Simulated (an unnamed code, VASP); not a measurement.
**Te2Mo in VASP and in the unnamed code**

The input POSCAR:

```
Te2Mo
1.0
    3.5182000000      0.0000000000      0.0000000000
   -1.7591000000      3.0468505756      0.0000000000
    0.0000000000      0.0000000000     13.9736000000
Te Mo
4 2
Direct
    0.3333333333      0.6666666667      0.6210000000
    0.6666666667      0.3333333333      0.1210000000
    0.3333333333      0.6666666667      0.8790000000
    0.6666666667      0.3333333333      0.3790000000
    0.3579489152      0.7158978306      0.2500000000
    0.6666666667      0.3333333333      0.7500000000
```

File INCAR.step1:

```
SYSTEM = Te2Mo
PREC = Accurate ; ENCUT = 520
ISMEAR = 0 ; SIGMA = 0.05
LREAL = .False. ; LASPH = .True.
NELM = 80 ; NBANDS = 35
GGA = PE ; ALGO = Normal
EDIFF = 1E-4 ; LWAVE = .True.
LCHARG = .False.
```

INCAR.step2

```
SYSTEM = Te2Mo
PREC = Accurate ; ENCUT = 520
EDIFF = 1E-7 ; ISMEAR = 0
SIGMA = 0.05 ; LREAL = .False.
LASPH = .True. ; NELM = 80
ALGO = Normal ; ISIF = 2
LWAVE = .False. ; LCHARG = .False.
METAGGA = R2SCAN ; LMIXTAU = .True.
NBANDS = 35 ; ISTART = 1
```

Contents of KPOINTS:

```
Automatic mesh
0
Gamma
  9 9 2
  0 0 0
```

Input for the unnamed code:

```yaml
crystal:
  lattice:
    - [3.5182, 0.0, 0.0]
    - [-1.7591, 3.0468505756, 0.0]
    - [0.0, 0.0, 13.9736]
  atoms:
    - { symbol: Te, position: [0.3333333333, 0.6666666667, 0.621] }
    - { symbol: Te, position: [0.6666666667, 0.3333333333, 0.121] }
    - { symbol: Te, position: [0.3333333333, 0.6666666667, 0.879] }
    - { symbol: Te, position: [0.6666666667, 0.3333333333, 0.379] }
    - { symbol: Mo, position: [0.3579489152, 0.7158978306, 0.25] }
    - { symbol: Mo, position: [0.6666666667, 0.3333333333, 0.75] }
basis:
  ecutwfc: 500
  fft_grid_basis: typed
kpoints:
  mp_grid: { grid: [9, 9, 2] }
hamiltonian:
  xc: r2scan
scf:
  occupations: { method: gaussian, width: 0.05 }
output:
  forces: true
  stress: true
  eigenvalues: true
  bader: true
  write_density: true
  volumetric_format: npy
```

Alike in both runs: task single point; functional r2SCAN; k mesh 9 × 9 × 2; occupations gaussian, width 0.05 eV; no spin polarisation.

```csv
,VASP,unnamed code
version,VASP 6.6.1,unnamed code
potentials or method,"VASP PAW PBE potentials, release 64 (Te, Mo_sv)","scalar-relativistic, plane waves, PAW"
plane-wave cutoff (eV),520,500
valence electrons in the cell,52,92
```

```csv
,VASP,unnamed code,unnamed code less VASP
gap on the k mesh at the Fermi level (eV),0.90,0.91,+0.006
pressure (GPa),2.8,2.7,-0.11
"traceless stress, the component that is largest in VASP (GPa)",1.05,1.09,+0.037
rms of the force components (eV/Å),0.659,0.663,+0.0034
```

VASP's potentials were made for PBE, not for r2SCAN. Atom by atom the forces differ by 0.012 eV/Å (rms over components). The functional is the same, so the differences come from potentials, cutoffs and numerics. VASP's potentials hold 52 valence electrons a cell and the unnamed code's 92, so a difference there can come from the potentials and not from the codes.

Spin-orbit coupling is off throughout.

Time and hardware:

- unnamed code: 111 s of wall time on 2 threads of an Arm Neoverse N1, started by `dft run input.yaml --threads 2 --pin off --max-ram 4096MiB --backend cpu --events-out ev --progress --plain --runs-dir out`.

Each time is that of a single run on a host shared with other jobs, which can slow it. A run may also have computed things that aren't shown. The unnamed code was a development build.
